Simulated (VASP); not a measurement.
# Si (P6_3/mmc) in VASP: further runs

The runs below take Si through relaxation of the atoms, with PBEsol.

All numbers are computed with VASP 6.6.1; they aren't measurements. Logs are shortened: lines on timing, memory, paths and dates and some standing lists are left out, and cuts for length are marked.

### Step 1. The cell of the first run

The structure is hexagonal, space group P6_3/mmc (No. 194). Conventional cell: a = 3.816 Å, b = 3.816 Å, c = 6.420 Å, α = 90.00°, β = 90.00°, γ = 120.00°. Within 3.1 Å of Si (site symmetry 3m) lie 4 Si at 2.35 to 2.39 Å.

This isn't the form of Si at room conditions, which is diamond.

### Step 2. Relaxation of the atoms, PBEsol (strained cell)

The input, INCAR:

```
SYSTEM = Si
  PREC = Accurate
  ENCUT = 450
  EDIFF = 1E-7
  ISMEAR = 0
  SIGMA = 0.01
  LREAL = .FALSE.
  LASPH = .TRUE.
  NELM = 120
  ALGO = Normal
  ISIF = 2
  LWAVE = .FALSE.
  LCHARG = .FALSE.
  GGA = PS
  IBRION = 2
  NSW = 60
  EDIFFG = -0.002
  GGA_COMPAT = .FALSE.
  NELMIN = 4
```

The input, KPOINTS:

```
Automatic mesh
0
G
  9 9 6
  0 0 0
```

The input, POSCAR:

```
Si
1.0
    3.8157908242      0.0000000000      0.0000000000
   -1.9078954121      3.3045717893      0.0000000000
    0.0000000000      0.0000000000      6.4196219012
Si
4
Direct
    0.3333333333      0.6666666667      0.0009898577
    0.6666666667      0.3333333333      0.5009898577
    0.3333333333      0.6666666667      0.3730101423
    0.6666666667      0.3333333333      0.8730101423
```

Potentials or basis: VASP PAW PBE potentials, release 64 (Si).

Started as:

```bash
> cat potpaw_PBE.64/Si/POTCAR > POTCAR
> mpirun -np 1 vasp_std > vasp.out
```

OUTCAR:

```text
SYSTEM = Si
   PREC = Accurate
   ENCUT = 450
   EDIFF = 1E-7
   ISMEAR = 0
   LREAL = .FALSE.
   LASPH = .TRUE.
   NELM = 120
   ISIF = 2
   GGA = PS
   IBRION = 2
   NSW = 60
   EDIFFG = -0.002
   NELMIN = 4

 ion  position               nearest neighbor table
   1  0.333  0.667  0.001-   4 2.35   4 2.35   4 2.35   3 2.39
   2  0.667  0.333  0.501-   3 2.35   3 2.35   3 2.35   4 2.39
   3  0.333  0.667  0.373-   2 2.35   2 2.35   2 2.35   1 2.39
   4  0.667  0.333  0.873-   1 2.35   1 2.35   1 2.35   2 2.39

  LATTYP: Found a hexagonal cell.
 ALAT       =     3.8157908242
 C/A-ratio  =     1.6823830752

  Lattice vectors:

 A1 = (   3.8157908242,   0.0000000000,   0.0000000000)
 A2 = (  -1.9078954121,   3.3045717893,   0.0000000000)
 A3 = (   0.0000000000,   0.0000000000,   6.4196219012)

Analysis of symmetry for initial positions (statically):
=====================================================================
 Subroutine PRICEL returns:
 Original cell was already a primitive cell.

 Routine SETGRP: Setting up the symmetry group for a
 hexagonal supercell.

 Subroutine GETGRP returns: Found 24 space group operations
 (whereof  6 operations were pure point group operations)
 out of a pool of 24 trial point group operations.

The static configuration has the point symmetry C_3v.
 The point group associated with its full space group is D_6h.

Analysis of symmetry for dynamics (positions and initial velocities):
=====================================================================
 Subroutine PRICEL returns:
 Original cell was already a primitive cell.

 Routine SETGRP: Setting up the symmetry group for a
 hexagonal supercell.

 Subroutine GETGRP returns: Found 24 space group operations
 (whereof  6 operations were pure point group operations)
 out of a pool of 24 trial point group operations.

The dynamic configuration has the point symmetry C_3v.
 The point group associated with its full space group is D_6h.

 Subroutine INISYM returns: Found 24 space group operations
 (whereof  6 operations are pure point group operations),
 and found     1 'primitive' translations

----------------------------------------------------------------------------------------

                                     Primitive cell

  volume of cell :      80.9486

  direct lattice vectors                    reciprocal lattice vectors
     3.815790824  0.000000000  0.000000000     0.262068873  0.151305534  0.000000000
    -1.907895412  3.304571789  0.000000000     0.000000000  0.302611068  0.000000000
     0.000000000  0.000000000  6.419621901     0.000000000  0.000000000  0.155772414

  length of vectors
     3.815790824  3.815790824  6.419621901     0.302611068  0.302611068  0.155772414

  position of ions in fractional coordinates (direct lattice)
     0.333333333  0.666666667  0.000989858
     0.666666667  0.333333333  0.500989858
     0.333333333  0.666666667  0.373010142
     0.666666667  0.333333333  0.873010142

  ion indices of the primitive-cell ions
   primitive index   ion index
                 1           1
                 2           2
                 3           3
                 4           4

----------------------------------------------------------------------------------------

 KPOINTS: Automatic mesh

Automatic generation of k-mesh.
 Grid dimensions read from file:
 generate k-points for:    9    9    6

 Generating k-lattice:

  Cartesian coordinates                     Fractional coordinates (reciprocal lattice)
     0.029118764  0.016811726  0.000000000     0.111111111  0.000000000  0.000000000
     0.000000000  0.033623452  0.000000000     0.000000000  0.111111111  0.000000000
     0.000000000  0.000000000  0.025962069     0.000000000  0.000000000  0.166666667

  Length of vectors
     0.033623452  0.033623452  0.025962069

  Shift w.r.t. Gamma in fractional coordinates (k-lattice)
     0.000000000  0.000000000  0.000000000

 Subroutine IBZKPT returns following result:
 ===========================================

 Found     48 irreducible k-points:

 Following reciprocal coordinates:
            Coordinates               Weight
  0.000000  0.000000  0.000000      1.000000
  0.111111  0.000000  0.000000      6.000000
  0.222222  0.000000  0.000000      6.000000
  0.333333  0.000000  0.000000      6.000000
  0.444444  0.000000  0.000000      6.000000
  0.111111  0.111111  0.000000      6.000000
[... 16 lines left out ...]
  0.333333  0.222222  0.166667     24.000000
  0.333333  0.333333  0.166667      4.000000
 [... further k-points ...]
   k-points           NKPTS =     48   k-points in BZ     NKDIM =     48   number of bands    NBANDS=     12
   number of dos      NEDOS =    301   number of ions     NIONS =      4
   total plane-waves  NPLWV =  37632
   dimension x,y,z NGX =    28 NGY =   28 NGZ =   48
   dimension x,y,z NGXF=    56 NGYF=   56 NGZF=   96
   ions per type =               4
   NGX,Y,Z   is equivalent  to a cutoff of  12.20, 12.20, 12.43 a.u.
   NGXF,Y,Z  is equivalent  to a cutoff of  24.40, 24.40, 24.86 a.u.
 SYSTEM =  Si
   PREC   = accura    normal or accurate (medium, high low for compatibility)
   ISTART =      0    job   : 0-new  1-cont  2-samecut
   ICHARG =      2    charge: 1-file 2-atom 10-const
   ISPIN  =      1    spin polarized calculation?
   LNONCOLLINEAR =      F non collinear calculations
   LSORBIT =      F    spin-orbit coupling
   LASPH  =      T    aspherical Exc in radial PAW
   ENCUT  =  450.0 eV  33.07 Ry    5.75 a.u.   6.60  6.60 11.10*2*pi/ulx,y,z
   NELM   =    120;   NELMIN=  4; NELMDL= -5     # of ELM steps
   EDIFF  = 0.1E-06   stopping-criterion for ELM
   LREAL  =      F    real-space projection
   EDIFFG = -.2E-02   stopping-criterion for IOM
   NSW    =     60    number of steps for IOM
   IBRION =      2    ionic relax: 0-MD 1-quasi-New 2-CG
   NFREE  =      1    steps in history (QN), initial steepest desc. (CG)
   ISIF   =      2    stress and relaxation
   ISYM   =      2    0-nonsym 1-usesym 2-fastsym
   POTIM  = 0.5000    time-step for ionic-motion
   TEBEG  =    0.0;   TEEND  =   0.0 temperature during run
   PSTRESS=    0.0 pullay stress
   NELECT =      16.0000    total number of electrons
   NUPDOWN=      -1.0000    fix difference up-down
   EMIN   =  10.00;   EMAX   =-10.00  energy-range for DOS
   EFERMI =   0.00;   METHOD = LEGACY
   ISMEAR =     0;   SIGMA  =   0.01  broadening in eV -4-tet -1-fermi 0-gaus
   EFERMI_NEDOS =   21; number of points for ismear=-14 and -15
   IALGO  =     38    algorithm
   IMIX   =      4    mixing-type and parameters
     AMIX     =   0.40;   BMIX     =  1.00
     AMIX_MAG =   1.60;   BMIX_MAG =  1.00
  volume/ion in A,a.u.               =      20.24       136.57
  Fermi-wavevector in a.u.,A,eV,Ry     =   0.953627  1.802093 12.373192  0.909404
  Thomas-Fermi vector in A             =   2.082299
   LORBIT       =      0    0 simple, 1 ext, 2 COOP (PROOUT), +10 PAW based schemes
   GGA     = PS    functional components
   LHFCALC =     F    Hartree Fock is set to
   AEXX    =    0.0000 exact exchange contribution
   IVDW    =     0    specifies the selected vdW correction
   LEPSILON=     F    determine dielectric tensor
   LRPA    =     F    only Hartree local field effects (RPA)
 conjugate gradient relaxation of ions
 non-spin polarized calculation
 Gauss-broadening in eV      SIGMA  =   0.01
  energy-cutoff  :      450.00
  volume of cell :       80.95
 maximum number of plane-waves:      1798
 NGX is ok and might be reduce to    28

--------------------------------------- Ionic step        1  -------------------------------------------

 number of electron      16.0000000 magnetization

 Free energy of the ion-electron system (eV)
  ---------------------------------------------------
  ext. energy  EPLUGINS =         0.00000000
  ---------------------------------------------------
  free energy    TOTEN  =       -22.93656312 eV

  energy without entropy =      -22.93656312  energy(sigma->0) =      -22.93656312

------------------------ aborting loop because EDIFF is reached ----------------------------------------

  FORCE on cell =-STRESS in cart. coord.  units (eV):
  Direction    XX          YY          ZZ          XY          YZ          ZX
  --------------------------------------------------------------------------------------
  -------------------------------------------------------------------------------------
  Total        0.0708144      0.0708144     -1.4432896      0.0000000      0.0000000     -0.0000000
  in kB        1.4015958      1.4015958    -28.5663574      0.0000000      0.0000000     -0.0000000
  external PRESSURE =      -8.5877219 kB  Pullay stress =       0.0000000 kB
[... 61 lines left out ...]
  energy  without entropy=      -22.9365712229  energy(sigma->0) =      -22.93657122

--------------------------------------- Ionic step        3  -------------------------------------------

 number of electron      16.0000000 magnetization

 Free energy of the ion-electron system (eV)
  ---------------------------------------------------
  ext. energy  EPLUGINS =         0.00000000
  ---------------------------------------------------
  free energy    TOTEN  =       -22.93657160 eV

  energy without entropy =      -22.93657160  energy(sigma->0) =      -22.93657160

 E-fermi :   6.0299     XC(G=0):  -9.5092

 val. band max:        5.9766267759   @ k =   0.0000   0.0000   0.0000
 cond. band min:       6.3754648065   @ k =   0.4444   0.0000   0.0000
 fundamental gap:      0.3988380306
 Fermi energy:         6.0298814546

 k-point     1 :       0.0000    0.0000    0.0000
  band No.  band energies     occupation
      1      -6.2473      2.00000
      2      -4.0524      2.00000
      3      -1.3267      2.00000
      4       4.5259      2.00000
      5       4.5259      2.00000
      6       5.4806      2.00000
      7       5.9766      2.00000
      8       5.9766      2.00000
      9       7.0854      0.00000
     10       7.9390      0.00000
     11       7.9750      0.00000
     12       7.9750      0.00000
[... 331 lines left out ...]
 k-point    24 :       0.3333    0.3333    0.1667
  band No.  band energies     occupation
      1      -2.9909      2.00000
      2      -2.9909      2.00000
      3      -0.8907      2.00000
      4      -0.8907      2.00000
      5       0.8166      2.00000
      6       2.3280      2.00000
      7       2.6890      2.00000
      8       2.6890      2.00000
      9       6.9938      0.00000
     10       9.4318      0.00000
     11       9.4318      0.00000
     12      11.3322      0.00000

 [... further k-points ...]

------------------------ aborting loop because EDIFF is reached ----------------------------------------

  FORCE on cell =-STRESS in cart. coord.  units (eV):
  Direction    XX          YY          ZZ          XY          YZ          ZX
  --------------------------------------------------------------------------------------
  -------------------------------------------------------------------------------------
  Total        0.0614746      0.0614746     -1.4296041     -0.0000000     -0.0000000      0.0000000
  in kB        1.2167383      1.2167383    -28.2954867     -0.0000000     -0.0000000      0.0000000
  external PRESSURE =      -8.6206701 kB  Pullay stress =       0.0000000 kB
[... 19 lines left out ...]
  FREE ENERGIE OF THE ION-ELECTRON SYSTEM (eV)
  ---------------------------------------------------
  free  energy   TOTEN  =       -22.9365715984 eV

  energy  without entropy=      -22.9365715984  energy(sigma->0) =      -22.93657160

 reached required accuracy - stopping structural energy minimisation
```

It took 60 s on 1 thread of Oxide Virtual Turin-like, shared host; peak memory 0.16 GiB.

Results:

```yaml
Free_energy: -22.9366 eV
Energy_gained_by_relaxing: 0.0 meV/atom
Ionic_steps: 3
Pressure_after_relaxing: -0.9 GPa
Band_gap_on_the_k_mesh: 0.40 eV (least direct gap 1.11 eV)
```

Final structure:
```yaml
crystal:
  lattice:
    - [3.81579, 0.00000, 0.00000]
    - [-1.90790, 3.30457, 0.00000]
    - [0.00000, 0.00000, 6.41962]
  atoms:
    - { symbol: Si, position: [0.33333, 0.66667, 0.00105] }
    - { symbol: Si, position: [0.66667, 0.33333, 0.50105] }
    - { symbol: Si, position: [0.33333, 0.66667, 0.37295] }
    - { symbol: Si, position: [0.66667, 0.33333, 0.87295] }
```

Caveat: the cell differs from its parent crystal (strained cell); the PAW data sets were made with another functional, which shifts forces and pressure a little.

### Step 3. Relaxation of the atoms, PBEsol (strained cell)

The input, INCAR:

```
  PREC = Accurate
  ENCUT = 450
  EDIFF = 1E-7
  ISMEAR = 0
  SIGMA = 0.01
  LREAL = F
  LASPH = T
  NELM = 120
  ALGO = Normal
  ISIF = 2
  LWAVE = F
  LCHARG = F
  GGA = PS
  IBRION = 2
  NSW = 60
  EDIFFG = -0.002
  GGA_COMPAT = F
  NELMIN = 4
```

The input, KPOINTS:

```
regular mesh
0
Gamma
  9 9 6
```

The input, POSCAR:

```
Si
1.0
    3.8188048511      0.0000000000      0.0000000000
   -1.9094024255      3.3071820131      0.0000000000
    0.0000000000      0.0000000000      6.4196219012
Si
4
Direct
    0.3333333333      0.6666666667      0.0011511564
    0.6666666667      0.3333333333      0.5011511564
    0.3333333333      0.6666666667      0.3728488436
    0.6666666667      0.3333333333      0.8728488436
```

Potentials or basis: VASP PAW PBE potentials, release 64 (Si).

Started as:

```bash
> cat potpaw_PBE.64/Si/POTCAR > POTCAR
> mpirun -np 1 vasp_std > vasp.out
```

Run time: 52 s. Hardware: 1 thread of Oxide Virtual Turin-like, shared host; peak memory 0.15 GiB.

The run converged. Its results:

```
Free energy               : -22.9366 eV
Energy gained by relaxing : 0.0 meV/atom
Ionic steps               : 3
Pressure after relaxing   : -1.0 GPa
Band gap on the k mesh    : 0.40 eV (least direct gap 1.10 eV)
```

Stress tensor (GPa, compression positive):
```
-0.06  0.00  0.00
 0.00 -0.06  0.00
 0.00  0.00 -2.88
```

Final structure:
```cif
data_structure
_symmetry_space_group_name_H-M 'P 1'
_symmetry_Int_Tables_number 1
_cell_length_a 3.8188
_cell_length_b 3.8188
_cell_length_c 6.4196
_cell_angle_alpha 90.000
_cell_angle_beta 90.000
_cell_angle_gamma 120.000
_cell_volume 81.08
loop_
_atom_site_label
_atom_site_type_symbol
_atom_site_fract_x
_atom_site_fract_y
_atom_site_fract_z
_atom_site_occupancy
Si1 Si 0.33333 0.66667 0.00100 1
Si2 Si 0.66667 0.33333 0.50100 1
Si3 Si 0.33333 0.66667 0.37300 1
Si4 Si 0.66667 0.33333 0.87300 1
```

Levels at points of the mesh, in eV from the valence-band top:
```
           k point  band 5  band 6  band 7  band 8  band 9  band 10  band 11  band 12
(0.00, 0.00, 0.00)   -1.45   -0.49    0.00    0.00    1.10     1.97     2.00     2.00
(0.00, 0.00, 0.50)   -0.88   -0.88   -0.88   -0.88    1.83     1.83     2.95     2.95
```

Caveat: the cell differs from its parent crystal (strained cell); the PAW data sets were made with another functional, which shifts forces and pressure a little. A k mesh can miss the band edges.
